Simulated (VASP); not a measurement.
A run of VASP 6.6.1 is set up as follows.

The input INCAR:

```
SYSTEM = GaAg2SbS
PREC     = Accurate       ! precision mode
ENCUT    = 500            ! plane-wave cutoff, eV
EDIFF    = 1E-6           ! SCF threshold, eV
ISMEAR   = 0              ! smearing method
SIGMA    = 0.15           ! smearing width, eV
LREAL    = .False.        ! projectors in reciprocal space
LASPH    = .True.         ! aspherical terms in the spheres
NELM     = 120            ! most SCF steps
ALGO     = Normal         ! electronic algorithm
ISIF     = 2              ! what is computed and relaxed
LWAVE    = .False.        ! write WAVECAR
LCHARG   = .False.        ! write CHGCAR
GGA      = PE             ! functional
NBANDS   = 31             ! bands
GGA_COMPAT= .False.
```

The input KPOINTS:

```
Automatic mesh
0
Gamma
  4 4 2
  0 0 0
```

Contents of POSCAR:

```
GaAg2SbS
1.0
    4.6069835368     -0.0000000033      0.0000000000
   -2.3034917655      3.9897647794      0.0000000000
    0.0000000000      0.0000000000      7.6540910369
Ga Ag Sb S
1 2 1 1
Direct
    0.0000000000      0.0000000000      0.7336735099
    0.3333333333      0.6666666667      0.8930172845
    0.6666666667      0.3333333333      0.8930172845
    0.0000000000      0.0000000000      0.1273025976
    0.0000000000      0.0000000000      0.4432623235
```

Potentials or basis: VASP PAW PBE potentials, release 64 (Ga_d, Ag, Sb, S).

Run with:

```console
$ cat potpaw_PBE.64/Ga_d/POTCAR potpaw_PBE.64/Ag/POTCAR potpaw_PBE.64/Sb/POTCAR potpaw_PBE.64/S/POTCAR > POTCAR
$ mpirun -np 1 vasp_std > vasp.out
```

Question: What does it give for the pressure?

Answer: 0.2 GPa.

Question: Predict the largest force.

Answer: 0.024 eV/Å.

Forces in eV/Å, atoms in the order of the input:
```
Ga   0.000  0.000  0.004
Ag   0.000  0.000  0.010
Ag   0.000  0.000  0.010
Sb   0.000  0.000 -0.024
S    0.000  0.000 -0.001
```

Caveat: the k points lie up to 0.41 Å⁻¹ apart, too coarse for converged energies and pressures of a metal.

Time and hardware: the PBE single point behind this (5 atoms in its input) took 54 s (wall time) on one MPI rank of Intel Xeon 8481C. The host was shared with other jobs, which can slow a run.
